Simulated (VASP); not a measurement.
## Ge2Sb2Se: single point with PBE

Crystal: Ge2Sb2Se.

```
Ge Sb Se
1.0
     4.91725   -2.85970    0.08690
     4.91725    2.85970    0.08690
    -2.38523    0.00000    5.43867
Ge Sb Se
2 2 1
Direct
  0.00000 0.50000 0.50000
  0.50000 0.00000 0.50000
  0.00000 0.50000 0.00000
  0.50000 0.00000 0.00000
  0.50000 0.50000 0.00000
```

The cell was generated, and may not be a known phase.

| Quantity | Value |
| --- | --- |
| Program | VASP 6.6.1 |
| Task | single point |
| Functional | PBE |
| Potentials or basis | VASP PAW PBE potentials, release 64 (Ge_d, Sb, Se) |
| Cutoff | 500 eV |
| k mesh | 3 × 3 × 2 |
| Occupations | gaussian, width 0.15 eV |
| Spin | no spin polarisation |

| Quantity | Value |
| --- | --- |
| Pressure | 0.0 GPa |
| Band gap on the k mesh | zero (bands 22 and 23 overlap by 0.64 eV) |

Stress tensor (GPa, compression positive):
```
 0.46  0.00 -0.12
 0.00  0.18  0.00
-0.12  0.00 -0.50
```

Levels at points of the mesh, in eV from the Fermi level:
```csv
k point,band 19,band 20,band 21,band 22,band 23,band 24,band 25,band 26
"(0.00, 0.00, 0.00)",-4.10,-2.73,-1.77,-1.61,1.36,2.06,2.27,2.85
"(0.00, 0.00, 0.50)",-2.75,-2.63,-0.69,-0.67,-0.10,1.01,1.70,2.43
```

Run time: 65 s on 1 thread of Intel Xeon 8481C, on a shared host, peak memory 0.28 GiB.

Caveat: the k points lie up to 0.57 Å⁻¹ apart, too coarse for converged energies and pressures of a metal; spin-orbit coupling is left out, which moves the levels of the heavy elements.
